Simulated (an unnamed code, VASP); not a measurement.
# Two plane-wave programs on PbF2

The input POSCAR:

```
PbF2
1.0
    2.9149369342      2.9149369342      0.0000000000
   -2.9149369342      2.9149369342      0.0000000000
    0.0000000000      2.9149369342      2.9149369342
Pb F
1 2
Direct
    0.0000000000      0.0000000000      0.0000000000
    0.2500000000      0.7500000000      0.5000000000
    0.7500000000      0.2500000000      0.5000000000
```

File INCAR.step1:

```
SYSTEM = PbF2
PREC = Accurate
ENCUT = 520
ISMEAR = 0
SIGMA = 0.01
LREAL = .FALSE.
LASPH = .TRUE.
NELM = 60
NBANDS = 21
GGA = PE
ALGO = Normal
EDIFF = 1E-4
LWAVE = .TRUE.
LCHARG = .FALSE.
```

File INCAR.step2:

```
SYSTEM = PbF2
PREC = Accurate
ENCUT = 520
EDIFF = 1E-6
ISMEAR = 0
SIGMA = 0.01
LREAL = .FALSE.
LASPH = .TRUE.
NELM = 60
ALGO = Normal
ISIF = 2
LWAVE = .FALSE.
LCHARG = .FALSE.
METAGGA = R2SCAN
LMIXTAU = .TRUE.
NBANDS = 21
ISTART = 1
```

KPOINTS

```
Automatic mesh
0
G
  8 8 8
  0 0 0
```

Input for the unnamed code:

```yaml
crystal:
  lattice:
    - [2.91493693425, 2.91493693425, 0.0]
    - [-2.91493693425, 2.91493693425, 0.0]
    - [0.0, 2.91493693425, 2.91493693425]
  atoms:
    - { symbol: Pb, position: [0.0, 0.0, 0.0] }
    - { symbol: F, position: [0.25, 0.75, 0.5] }
    - { symbol: F, position: [0.75, 0.25, 0.5] }
kpoints:
  mp_grid: { grid: [8, 8, 8] }
scf:
  occupations: { method: fixed }
  convergence: { dr2_threshold: 1.0e-10 }
hamiltonian:
  xc: r2scan
  pseudopotentials: { kind: paw }
output:
  forces: true
  stress: true
  eigenstates:
    kpoints:
      - [0.0, 0.0, 0.0]
      - [-0.5, 0.5, 0.0]
      - [-0.5, -0.5, -0.5]
      - [0.0, 0.0, -0.5]
      - [0.5, 0.0, 0.0]
      - [0.0, 0.5, 0.5]
      - [0.0, -0.5, 0.0]
      - [0.5, 0.0, 0.5]
      - [-0.75, 0.25, -0.25]
      - [-0.75, -0.25, -0.5]
      - [-0.5, -0.5, -0.75]
  eigenvalues: true
```

Alike in both runs: task single point; functional r2SCAN; k mesh 8 × 8 × 8; no spin polarisation.

|  | VASP | unnamed code |
| --- | --- | --- |
| version | VASP 6.6.1 | unnamed code |
| potentials or method | VASP PAW PBE potentials, release 64 (Pb_d, F) | PAW with the unnamed code's default frozen-core files, scalar-relativistic |
| plane-wave cutoff (eV) | 520 | 500 |
| occupations | gaussian, width 0.01 eV | fixed |
| valence electrons in the cell | 28 | 28 |

```tsv
	VASP	unnamed code	unnamed code less VASP
gap on the k mesh at the Fermi level (eV)	4.91	4.91	-0.001
pressure (GPa)	4.0	4.0	+0.04
```

VASP's potentials were made for PBE, not for r2SCAN.

Spin-orbit coupling is off throughout.

How long it took:

- unnamed code: 10 s of wall time on 1 thread of an Arm Neoverse N1, started by `dft run input.yaml --threads 1 --pin off --max-ram 3072MiB --backend cpu --events-out ev --progress --plain --runs-dir out`.

Each time is that of a single run on a shared host, so it is rough. A time includes anything else that the run computed. The unnamed code was a development build. These times show the scale of the cost.
